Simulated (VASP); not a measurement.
The system is InSb.

```
CELL_PARAMETERS angstrom
0.06794 3.28186 3.28186
3.28186 0.06794 3.28186
3.28186 3.28186 0.06794
ATOMIC_POSITIONS crystal
In 0.00169 0.00169 0.00169
Sb 0.24831 0.24831 0.24831
```

This cell differs from its parent crystal: epitaxial 111 strain -2.0%.

Base run:

| Quantity | Value |
| --- | --- |
| Program | VASP 6.6.1 |
| Functional | PBE |
| Potentials or basis | VASP PAW PBE potentials, release 64 (In_d, Sb) |
| Cutoff | 500 eV |
| k mesh | 6 × 6 × 6 |
| Occupations | fermi-dirac, width 0.02 eV |
| Spin | no spin polarisation |

Its results: band gap on the k mesh zero (filled and empty bands touch); pressure 2.8 GPa; largest force 0.027 eV/Å.

Question: The run is repeated on the same cell with these changes: functional from PBE to HSE06; cutoff from 500 eV to 400 eV; k mesh from 6 × 6 × 6 to 4 × 4 × 4. What comes out?

Answer: Band gap on the k mesh 0.41 eV; pressure 0.8 GPa; largest force 0.024 eV/Å.

Several settings changed at once.

Caveats: some runs use coarse meshes; spin-orbit coupling is left out, which moves the levels of the heavy elements; semilocal functionals underestimate gaps, and a narrow one can read as zero (at least some runs); the PAW data sets were made with another functional, which shifts forces and pressure a little (at least some runs).

Wall times with 2 atoms in the input: PBE single point, 25 s; HSE06 single point, 9.7 min. They ran on one MPI rank of Intel Xeon Platinum 8375C (Ice Lake). Launch command: `mpirun -np 1 vasp_std > vasp.out`. The times give a sense of scale, and aren't a controlled comparison. The hosts were shared with other jobs, which can slow a run.
